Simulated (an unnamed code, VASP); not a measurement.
# One calculation of Al32O, two programs

```
CELL_PARAMETERS angstrom
8.10000 0.00000 0.00000
0.00000 8.10000 0.00000
0.00000 0.00000 8.10000
ATOMIC_POSITIONS crystal
Al 0.49942 0.99906 0.00277
Al 0.75130 0.25093 0.00270
Al 0.75123 0.99909 0.24673
Al 0.00339 0.00011 0.00283
Al 0.24719 0.24984 0.00290
Al 0.50041 0.50304 0.00284
Al 0.75015 0.74683 0.00290
Al 0.24725 0.00010 0.24669
Al 0.49947 0.25083 0.24665
Al 0.75012 0.50306 0.24668
Al 0.49067 0.99045 0.49039
Al 0.75984 0.25967 0.49018
Al 0.75970 0.99037 0.75946
Al 0.00181 0.50145 0.00128
Al 0.24883 0.74851 0.00125
Al 0.00334 0.24981 0.24675
Al 0.24880 0.50144 0.24830
Al 0.50041 0.74696 0.24674
Al 0.00339 0.99911 0.49889
Al 0.24742 0.25093 0.49880
Al 0.49943 0.50304 0.49885
Al 0.75127 0.74703 0.49883
Al 0.24737 0.99904 0.75069
Al 0.49079 0.25935 0.75925
Al 0.75126 0.50301 0.75067
Al 0.00181 0.74848 0.24829
Al 0.00339 0.50304 0.49996
Al 0.24720 0.74684 0.49992
Al 0.00345 0.25083 0.75061
Al 0.24723 0.50306 0.74967
Al 0.49947 0.74690 0.75062
Al 0.00335 0.74696 0.74966
O 0.62544 0.12504 0.62471
```

Alike in both runs: functional LDA; k mesh 3 × 3 × 3; occupations fermi-dirac, width 0.05 eV; no spin polarisation.

The unnamed code relaxed the structure, and its values are those at the end. VASP's run is a single point on that final structure, the one shown.

|  | VASP | unnamed code |
| --- | --- | --- |
| version | VASP 6.6.1 | unnamed code |
| potentials or method | VASP PAW LDA potentials, release 64 (Al, O) | scalar-relativistic, plane waves, PAW |
| plane-wave cutoff (eV) | 520 | 420 |
| valence electrons in the cell | 102 | 102 |

```csv
,VASP,unnamed code,unnamed code less VASP
rms of the force components (eV/Å),0.006,0.002,-0.0037
```

LDA's correlation is that of Perdew and Zunger in VASP and of Perdew and Wang (1992) in the unnamed code.

How long it took:

- unnamed code: 36 s of wall time on 4 threads of an AMD EPYC 7B13 (Zen 3), started by `dft run input.yaml --threads 4 --pin off --max-ram 10240MiB --backend cpu --events-out ev --progress --plain --runs-dir out`.

Each run was timed once on a host shared with other jobs, which can slow it. The unnamed code's time covers its whole relaxation, of 5 steps. The unnamed code was a development build. These times show the scale of the cost.
